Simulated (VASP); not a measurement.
# HfO2 in VASP: a series of runs

Runs on HfO2. Level: PBE+D3(BJ). Tasks: single point.

All numbers are computed with VASP 6.6.1; they aren't measurements. Logs are shortened: lines on timing, memory, paths and dates and some standing lists are left out, and cuts for length are marked.

## 1. The cell of the first run

The cell holds a slab with vacuum, 3 atoms: a = 3.084 Å, b = 3.084 Å, c = 32.000 Å, α = 90.00°, β = 90.00°, γ = 120.00°.

## 2. Single point, PBE+D3(BJ)

INCAR

```
PREC     = Accurate       # precision mode
ENCUT    = 520            # plane-wave cutoff, eV
EDIFF    = 1E-6           # SCF threshold, eV
ISMEAR   = 0              # smearing method
SIGMA    = 0.1            # smearing width, eV
LREAL    = False          # projectors in reciprocal space
LASPH    = True           # aspherical terms in the spheres
NELM     = 120            # most SCF steps
ALGO     = Normal         # electronic algorithm
ISIF     = 2              # what is computed and relaxed
LWAVE    = False          # write WAVECAR
LCHARG   = False          # write CHGCAR
LDIPOL   = True         
IDIPOL   = 3            
DIPOL    = 0.5 0.5 0.500
GGA      = PE             # functional
IVDW     = 12             # dispersion correction
NBANDS   = 18             # bands
GGA_COMPAT= False        
NELMDL   = -8
```

KPOINTS

```
regular mesh
0
Gamma
  6 6 1
```

POSCAR

```
HfO2
1.0
    3.0836300000      0.0000000000      0.0000000000
   -1.5418150000      2.6705019159      0.0000000000
    0.0000000000      0.0000000000     32.0000000000
Hf O
1 2
Direct
    0.0000000000      0.0000000000      0.5000000000
    0.3333333333      0.6666666667      0.5452340476
    0.3333333333      0.6666666667      0.4547659524
```

Potentials or basis: VASP PAW PBE potentials, release 64 (Hf_pv, O).

Started as:

```sh
$ cat potpaw_PBE.64/Hf_pv/POTCAR potpaw_PBE.64/O/POTCAR > POTCAR
$ mpirun -np 1 vasp_std > vasp.out
```

OUTCAR:

```text
PREC = Accurate
   ENCUT = 520
   EDIFF = 1E-6
   ISMEAR = 0
   LREAL = False
   LASPH = True
   NELM = 120
   ISIF = 2
   GGA = PE
   IVDW = 12
   NELMDL = -8
 IVDW          = 12

 ion  position               nearest neighbor table
   1  0.000  0.000  0.500-   2 2.29   3 2.29   2 2.29   3 2.29   2 2.29   3 2.29
   2  0.333  0.667  0.545-   1 2.29   1 2.29   1 2.29
   3  0.333  0.667  0.455-   1 2.29   1 2.29   1 2.29

  LATTYP: Found a hexagonal cell.
 ALAT       =     3.0836300000
 C/A-ratio  =    10.3773799061

  Lattice vectors:

 A1 = (   3.0836300000,   0.0000000000,   0.0000000000)
 A2 = (  -1.5418150000,   2.6705019159,   0.0000000000)
 A3 = (   0.0000000000,   0.0000000000,  32.0000000000)

Analysis of symmetry for initial positions (statically):
=====================================================================
 Subroutine PRICEL returns:
 Original cell was already a primitive cell.

 Routine SETGRP: Setting up the symmetry group for a
 hexagonal supercell.

 Subroutine GETGRP returns: Found 12 space group operations
 (whereof 12 operations were pure point group operations)
 out of a pool of 24 trial point group operations.

The static configuration has the point symmetry D_3h.

Analysis of symmetry for dynamics (positions and initial velocities):
=====================================================================
 Subroutine PRICEL returns:
 Original cell was already a primitive cell.

 Routine SETGRP: Setting up the symmetry group for a
 hexagonal supercell.

 Subroutine GETGRP returns: Found 12 space group operations
 (whereof 12 operations were pure point group operations)
 out of a pool of 24 trial point group operations.

The dynamic configuration has the point symmetry D_3h.

 Subroutine INISYM returns: Found 12 space group operations
 (whereof 12 operations are pure point group operations),
 and found     1 'primitive' translations

----------------------------------------------------------------------------------------

                                     Primitive cell

  volume of cell :     263.5149

  direct lattice vectors                    reciprocal lattice vectors
     3.083630000  0.000000000  0.000000000     0.324293122  0.187230721  0.000000000
    -1.541815000  2.670501916  0.000000000     0.000000000  0.374461443  0.000000000
     0.000000000  0.000000000 32.000000000     0.000000000  0.000000000  0.031250000

  length of vectors
     3.083630000  3.083630000 32.000000000     0.374461443  0.374461443  0.031250000

  position of ions in fractional coordinates (direct lattice)
     0.000000000  0.000000000  0.500000000
     0.333333333  0.666666667  0.545234048
     0.333333333  0.666666667  0.454765952

  ion indices of the primitive-cell ions
   primitive index   ion index
                 1           1
                 2           2
                 3           3

----------------------------------------------------------------------------------------

 KPOINTS: regular mesh

Automatic generation of k-mesh.
 Grid dimensions read from file:
 generate k-points for:    6    6    1

 Generating k-lattice:

  Cartesian coordinates                     Fractional coordinates (reciprocal lattice)
     0.054048854  0.031205120  0.000000000     0.166666667  0.000000000  0.000000000
     0.000000000  0.062410240  0.000000000     0.000000000  0.166666667  0.000000000
     0.000000000  0.000000000  0.031250000     0.000000000  0.000000000  1.000000000

  Length of vectors
     0.062410240  0.062410240  0.031250000

  Shift w.r.t. Gamma in fractional coordinates (k-lattice)
     0.000000000  0.000000000  0.000000000

 Subroutine IBZKPT returns following result:
 ===========================================

 Found      7 irreducible k-points:

 Following reciprocal coordinates:
            Coordinates               Weight
  0.000000  0.000000  0.000000      1.000000
  0.166667  0.000000  0.000000      6.000000
  0.333333  0.000000  0.000000      6.000000
  0.500000  0.000000  0.000000      3.000000
  0.166667  0.166667  0.000000      6.000000
  0.333333  0.166667  0.000000     12.000000
  0.333333  0.333333  0.000000      2.000000
   k-points           NKPTS =      7   k-points in BZ     NKDIM =      7   number of bands    NBANDS=     18
   number of dos      NEDOS =    301   number of ions     NIONS =      3
   total plane-waves  NPLWV = 138240
   dimension x,y,z NGX =    24 NGY =   24 NGZ =  240
   dimension x,y,z NGXF=    48 NGYF=   48 NGZF=  480
   ions per type =               1   2
   NGX,Y,Z   is equivalent  to a cutoff of  12.94, 12.94, 12.47 a.u.
   NGXF,Y,Z  is equivalent  to a cutoff of  25.88, 25.88, 24.94 a.u.
 SYSTEM =  unknown system
   PREC   = accura    normal or accurate (medium, high low for compatibility)
   ISTART =      0    job   : 0-new  1-cont  2-samecut
   ICHARG =      2    charge: 1-file 2-atom 10-const
   ISPIN  =      1    spin polarized calculation?
   LNONCOLLINEAR =      F non collinear calculations
[... 35 lines left out ...]
 non-spin polarized calculation
 Gauss-broadening in eV      SIGMA  =   0.10
  energy-cutoff  :      520.00
  volume of cell :      263.51
 maximum number of plane-waves:      7140
 NGX is ok and might be reduce to    24
   NGX = 11   NGY = 11   NGZ =119

 dipolmoment           0.000000      0.000000      0.000000 electrons x Angstroem

 number of electron      22.0000000 magnetization

 dipolmoment           0.000000      0.000000     -0.000000 electrons x Angstroem

 Free energy of the ion-electron system (eV)
  ---------------------------------------------------
  ext. energy  EPLUGINS =         0.00000000
  ---------------------------------------------------
  free energy    TOTEN  =       -26.46565758 eV

  energy without entropy =      -26.46565758  energy(sigma->0) =      -26.46565758

 E-fermi :  -7.2027     XC(G=0):  -1.9963

 val. band max:       -7.7582181709   @ k =   0.1667   0.0000   0.0000
 cond. band min:      -5.8572871459   @ k =   0.3333   0.0000   0.0000
 fundamental gap:      1.9009310250
 Fermi energy:        -7.2027025109

 k-point     1 :       0.0000    0.0000    0.0000
  band No.  band energies     occupation
      1     -37.3828      2.00000
      2     -37.1841      2.00000
      3     -37.1841      2.00000
      4     -23.9689      2.00000
      5     -23.0048      2.00000
      6     -11.5579      2.00000
[... 10 lines left out ...]
     17      -0.9422      0.00000
     18       0.9965      0.00000

 k-point     2 :       0.1667    0.0000    0.0000
  band No.  band energies     occupation
      1     -37.4091      2.00000
      2     -37.3357      2.00000
      3     -37.2318      2.00000
      4     -23.7374      2.00000
      5     -23.0396      2.00000
      6     -11.0141      2.00000
[... 10 lines left out ...]
     17      -0.6052      0.00000
     18       1.8130      0.00000

 k-point     3 :       0.3333    0.0000    0.0000
  band No.  band energies     occupation
      1     -37.8331      2.00000
      2     -37.3259      2.00000
      3     -37.2399      2.00000
      4     -23.3047      2.00000
      5     -23.1115      2.00000
      6     -10.9021      2.00000
[... 10 lines left out ...]
     17       0.7434      0.00000
     18       3.4987      0.00000

 k-point     4 :       0.5000    0.0000    0.0000
  band No.  band energies     occupation
      1     -38.0338      2.00000
      2     -37.3722      2.00000
      3     -37.1911      2.00000
      4     -23.1488      2.00000
      5     -23.1019      2.00000
      6     -11.1737      2.00000
[... 10 lines left out ...]
     17       2.4233      0.00000
     18       4.4149      0.00000

 k-point     5 :       0.1667    0.1667    0.0000
  band No.  band energies     occupation
      1     -37.6893      2.00000
      2     -37.3463      2.00000
      3     -37.2641      2.00000
      4     -23.4065      2.00000
      5     -23.0915      2.00000
      6     -10.2975      2.00000
[... 10 lines left out ...]
     17       0.3036      0.00000
     18       2.9731      0.00000

 k-point     6 :       0.3333    0.1667    0.0000
  band No.  band energies     occupation
      1     -37.9289      2.00000
      2     -37.4883      2.00000
      3     -37.1914      2.00000
      4     -23.1418      2.00000
      5     -23.0920      2.00000
      6     -10.6296      2.00000
[... 10 lines left out ...]
     17       2.9374      0.00000
     18       5.0598      0.00000

 k-point     7 :       0.3333    0.3333    0.0000
  band No.  band energies     occupation
      1     -37.8168      2.00000
      2     -37.7345      2.00000
      3     -37.1671      2.00000
      4     -23.1518      2.00000
      5     -22.9825      2.00000
      6     -10.6182      2.00000
[... 10 lines left out ...]
     17       4.3826      0.00000
     18       5.8917      0.00000

------------------------ aborting loop because EDIFF is reached ----------------------------------------

 vacuum level on the upper side and lower side of the slab       (xc-potential included)        -0.008        -0.008

 Edisp (eV)   -0.33796

 E8    (eV) :    -0.1548

  FORCE on cell =-STRESS in cart. coord.  units (eV):
  Direction    XX          YY          ZZ          XY          YZ          ZX
  --------------------------------------------------------------------------------------
  -------------------------------------------------------------------------------------
  Total      -1.21157    -1.21157   -14.92741     0.00000     0.00000     0.00000
  in kB      -7.36637    -7.36637   -90.75902     0.00000     0.00000     0.00000
  external pressure =      -35.16 kB  Pullay stress =        0.00 kB

 VOLUME and BASIS-vectors are now :
 -----------------------------------------------------------------------------
  energy-cutoff  :      520.00
  volume of cell :      263.51
      direct lattice vectors                 reciprocal lattice vectors
     3.083630000  0.000000000  0.000000000     0.324293122  0.187230721  0.000000000
    -1.541815000  2.670501916  0.000000000     0.000000000  0.374461443  0.000000000
     0.000000000  0.000000000 32.000000000     0.000000000  0.000000000  0.031250000

 POSITION                                       TOTAL-FORCE (eV/Angst)
 -----------------------------------------------------------------------------------
      0.00000      0.00000     16.00000        -0.000000      0.000000      0.000000
     -0.00000      1.78033     17.44749         0.000000     -0.000000     -5.141093
     -0.00000      1.78033     14.55251         0.000000      0.000000      5.141093
 -----------------------------------------------------------------------------------
    total drift:                                0.000000     -0.000000     -0.000000

  FREE ENERGIE OF THE ION-ELECTRON SYSTEM (eV)
  ---------------------------------------------------
  free  energy   TOTEN  =       -26.8036152341 eV

  energy  without entropy=      -26.8036152341  energy(sigma->0) =      -26.80361523

 vacuum level on the upper side and lower side of the slab         1.617         1.617
```

Wall time 70 s (1 thread of Intel Xeon Platinum 8259CL at 2.50GHz (Skylake/Cascade Lake), shared host); peak memory 0.36 GiB.

Results:

```yaml
Free_energy: -26.8036 eV
Largest_force: 5.141 eV/Å
Band_gap_on_the_k_mesh: 1.90 eV (least direct gap 1.99 eV)
Dispersion_energy_per_atom: -0.113 eV
```

Forces in eV/Å, atoms in the order of the input:
```
Hf   0.000  0.000  0.000
O    0.000  0.000 -5.141
O    0.000  0.000  5.141
```

Caveat: spin-orbit coupling is left out, which moves the levels of the heavy elements.

## 3. Single point, PBE+D3(BJ)

This run uses another cell than the first one.

INCAR

```
SYSTEM = HfO2
PREC     = Accurate       ! precision mode
ENCUT    = 520            ! plane-wave cutoff, eV
EDIFF    = 1E-6           ! SCF threshold, eV
ISMEAR   = 0              ! smearing method
SIGMA    = 0.05           ! smearing width, eV
LREAL    = .False.        ! projectors in reciprocal space
LASPH    = .True.         ! aspherical terms in the spheres
NELM     = 120            ! most SCF steps
ALGO     = Normal         ! electronic algorithm
ISIF     = 2              ! what is computed and relaxed
LWAVE    = .False.        ! write WAVECAR
LCHARG   = .True.         ! write CHGCAR
LDIPOL   = .True.       
IDIPOL   = 3            
DIPOL    = 0.5 0.5 0.256
GGA      = PE             ! functional
IVDW     = 12             ! dispersion correction
LELF     = .True.         ! ELF
LVHAR    = .True.       
LVACPOTAV= .True.       
NBANDS   = 18             ! bands
GGA_COMPAT= .False.      
NELMDL   = -8
```

KPOINTS

```
regular mesh
0
Gamma
  9 9 1
  0 0 0
```

POSCAR

```
HfO2
1.0
    3.1091090363      0.0000000000      0.0000000000
   -1.5545545182      2.6925674086      0.0000000000
    0.0000000000      0.0000000000     22.1636677760
Hf O
1 2
Direct
    0.0000000000      0.0000000000      0.2556398608
    0.3333333333      0.6666666667      0.3082447344
    0.3333333333      0.6666666667      0.2030349871
```

Potentials or basis: VASP PAW PBE potentials, release 64 (Hf_pv, O).

Started as:

```sh
$ cat potpaw_PBE.64/Hf_pv/POTCAR potpaw_PBE.64/O/POTCAR > POTCAR
$ mpirun -np 1 vasp_std > vasp.out
```

It took 64 s on 1 thread of Intel Xeon Platinum 8259CL at 2.50GHz (Skylake/Cascade Lake), shared host; peak memory 0.31 GiB.

The run converged. Its results:

| Property | Result |
| --- | --- |
| Free energy | -28.4859 eV |
| Largest force | 0.156 eV/Å |
| Band gap on the k mesh | 2.09 eV (least direct gap 2.13 eV) |
| Dispersion energy per atom | -0.115 eV |

Forces on the atoms (eV/Å):
```
Hf   0.000  0.000  0.000
O    0.000  0.000 -0.156
O    0.000  0.000  0.156
```

Levels at points of the mesh, in eV from the valence-band top:
```csv
k point,band 7,band 8,band 9,band 10,band 11,band 12,band 13,band 14,band 15,band 16
"(0.00, 0.00, 0.00)",-3.07,-3.07,-1.75,-1.75,-0.20,3.56,5.36,6.12,6.12,6.80
```

Caveat: spin-orbit coupling is left out, which moves the levels of the heavy elements.

## 4. Single point, PBE+D3(BJ)

INCAR

```
  PREC = Accurate
  ENCUT = 520
  EDIFF = 1E-6
  ISMEAR = 0
  SIGMA = 0.1
  LREAL = F
  LASPH = T
  NELM = 120
  ALGO = Normal
  ISIF = 2
  LWAVE = F
  LCHARG = F
  LDIPOL = T
  IDIPOL = 3
  DIPOL = 0.5 0.5 0.500
  GGA = PE
  IVDW = 12
  NBANDS = 18
  GGA_COMPAT = F
  NELMDL = -8
```

KPOINTS

```
regular mesh
0
Gamma
  9 9 1
```

POSCAR

```
HfO2
1.0
    3.0836300000      0.0000000000      0.0000000000
   -1.5418150000      2.6705019159      0.0000000000
    0.0000000000      0.0000000000     32.0000000000
Hf O
1 2
Direct
    0.0000000000      0.0000000000      0.5000000000
    0.3333333333      0.6666666667      0.5452340476
    0.3333333333      0.6666666667      0.4547659524
```

Started as:

```sh
$ cat potpaw_PBE.64/Hf_pv/POTCAR potpaw_PBE.64/O/POTCAR > POTCAR
$ mpirun -np 1 vasp_std > vasp.out
```

Wall time 94 s (1 thread of Intel Xeon Platinum 8259CL at 2.50GHz (Skylake/Cascade Lake), shared host); peak memory 0.39 GiB.

The run converged. Its results:

```
Free energy                : -26.8039 eV
Largest force              : 5.141 eV/Å
Band gap on the k mesh     : 1.85 eV (least direct gap 2.01 eV)
Dispersion energy per atom : -0.113 eV
```

Forces on the atoms (eV/Å):
```
Hf   0.000  0.000  0.000
O    0.000  0.000 -5.141
O    0.000  0.000  5.141
```

Levels at points of the mesh, in eV from the valence-band top:
| k point | band 8 | band 9 | band 10 | band 11 | band 12 | band 13 | band 14 | band 15 |
| --- | --- | --- | --- | --- | --- | --- | --- | --- |
| (0.00, 0.00, 0.00) | -1.08 | -0.30 | -0.30 | -0.25 | 2.79 | 4.67 | 4.67 | 5.39 |

Caveat: spin-orbit coupling is left out, which moves the levels of the heavy elements.

## 5. Single point, PBE+D3(BJ)

This run uses another cell than the first one.

INCAR

```
SYSTEM = HfO2
ALGO = Normal
DIPOL = 0.5 0.5 0.500
EDIFF = 1E-6
ENCUT = 520
GGA = PE
GGA_COMPAT = .False.
IDIPOL = 3
ISIF = 2
ISMEAR = 0
IVDW = 12
LASPH = .True.
LCHARG = .False.
LDIPOL = .True.
LREAL = .False.
LWAVE = .False.
NBANDS = 18
NELM = 120
NELMDL = -8
PREC = Accurate
SIGMA = 0.1
```

KPOINTS

```
k-points
0
Gamma
  9 9 1
  0 0 0
```

POSCAR

```
HfO2
1.0
    3.1091090363      0.0000000000      0.0000000000
   -1.5545545182      2.6925674086      0.0000000000
    0.0000000000      0.0000000000     32.0000000000
Hf O
1 2
Direct
    0.0000000000      0.0000000000      0.5000000000
    0.3333333333      0.6666666667      0.5364349045
    0.3333333333      0.6666666667      0.4635650955
```

Started as:

```sh
$ cat potpaw_PBE.64/Hf_pv/POTCAR potpaw_PBE.64/O/POTCAR > POTCAR
$ mpirun -np 1 vasp_std > vasp.out
```

Wall time 90 s (1 thread of Intel Xeon Platinum 8259CL at 2.50GHz (Skylake/Cascade Lake), shared host); peak memory 0.39 GiB.

Results (log left out):

| Quantity | Value |
| --- | --- |
| Free energy | -28.4858 eV |
| Largest force | 0.155 eV/Å |
| Band gap on the k mesh | 2.09 eV (least direct gap 2.13 eV) |
| Dispersion energy per atom | -0.115 eV |

Forces on the atoms (eV/Å):
```
Hf   0.000  0.000  0.000
O    0.000  0.000 -0.155
O    0.000  0.000  0.155
```

Levels at points of the mesh, in eV from the valence-band top:
| k point | band 7 | band 8 | band 9 | band 10 | band 11 | band 12 | band 13 | band 14 | band 15 | band 16 |
| --- | --- | --- | --- | --- | --- | --- | --- | --- | --- | --- |
| (0.00, 0.00, 0.00) | -3.07 | -3.07 | -1.75 | -1.75 | -0.20 | 3.56 | 5.36 | 6.12 | 6.12 | 6.80 |

Caveat: spin-orbit coupling is left out, which moves the levels of the heavy elements.

## 6. Single point, PBE+D3(BJ)

This run uses another cell than the first one.

INCAR

```
  ALGO = Normal
  DIPOL = 0.5 0.5 0.500
  EDIFF = 1E-6
  ENCUT = 520
  GGA = PE
  GGA_COMPAT = False
  IDIPOL = 3
  ISIF = 2
  ISMEAR = 0
  IVDW = 12
  LASPH = True
  LCHARG = True
  LDIPOL = True
  LELF = True
  LREAL = False
  LVACPOTAV = True
  LVHAR = True
  LWAVE = False
  NBANDS = 18
  NELM = 120
  NELMDL = -8
  PREC = Accurate
  SIGMA = 0.02
```

KPOINTS

```
k-points
0
Gamma
  12 12 1
```

POSCAR is that of step 5.

Potentials or basis: VASP PAW PBE potentials, release 64 (Hf_pv, O).

Started as:

```sh
$ cat potpaw_PBE.64/Hf_pv/POTCAR potpaw_PBE.64/O/POTCAR > POTCAR
$ mpirun -np 1 vasp_std > vasp.out
```

Wall time 2.6 min (1 thread of Intel Xeon Platinum 8259CL at 2.50GHz (Skylake/Cascade Lake), shared host); peak memory 0.41 GiB.

It converged, with:

- Free energy: -28.4858 eV
- Largest force: 0.155 eV/Å
- Band gap on the k mesh: 2.02 eV (least direct gap 2.13 eV)
- Dispersion energy per atom: -0.115 eV
- Ionisation potential of the upper face: 8.20 eV

Forces in eV/Å, atoms in the order of the input:
```
Hf   0.000  0.000  0.000
O    0.000  0.000 -0.155
O    0.000  0.000  0.155
```

Levels at points of the mesh, in eV from the valence-band top:
```csv
k point,band 8,band 9,band 10,band 11,band 12,band 13,band 14,band 15
"(0.00, 0.00, 0.00)",-3.08,-1.76,-1.76,-0.22,3.55,5.35,6.10,6.10
"(0.50, 0.00, 0.00)",-2.85,-2.78,-1.60,-0.09,2.45,6.40,6.90,7.51
```

Caveat: spin-orbit coupling is left out, which moves the levels of the heavy elements.

## 7. Overview

| cell | k mesh | smearing | gap on the mesh (eV) | largest force (eV/Å) |
| --- | --- | --- | --- | --- |
| a = 3.084, b = 3.084, c = 32.000 Å, angles 90.0, 90.0, 120.0°, 3 atoms, atomic positions A | 6 × 6 × 1 | gaussian 0.1 eV | 1.90 | 5.14 |
| a = 3.109, b = 3.109, c = 22.164 Å, angles 90.0, 90.0, 120.0°, 3 atoms, atomic positions B | 9 × 9 × 1 | gaussian 0.05 eV | 2.09 | 0.16 |
| a = 3.084, b = 3.084, c = 32.000 Å, angles 90.0, 90.0, 120.0°, 3 atoms, atomic positions A | 9 × 9 × 1 | gaussian 0.1 eV | 1.85 | 5.14 |
| a = 3.109, b = 3.109, c = 32.000 Å, angles 90.0, 90.0, 120.0°, 3 atoms, atomic positions B | 9 × 9 × 1 | gaussian 0.1 eV | 2.09 | 0.16 |
| a = 3.109, b = 3.109, c = 32.000 Å, angles 90.0, 90.0, 120.0°, 3 atoms, atomic positions B | 12 × 12 × 1 | gaussian 0.02 eV | 2.02 | 0.16 |

Alike in all rows: task single point; level PBE+D3(BJ); potentials or basis VASP PAW PBE potentials, release 64 (Hf_pv, O); no spin polarisation; cutoff (eV) 520.

Caveats: spin-orbit coupling is left out, which moves the levels of the heavy elements.

Absolute energies hang on the potentials; compare differences alone.
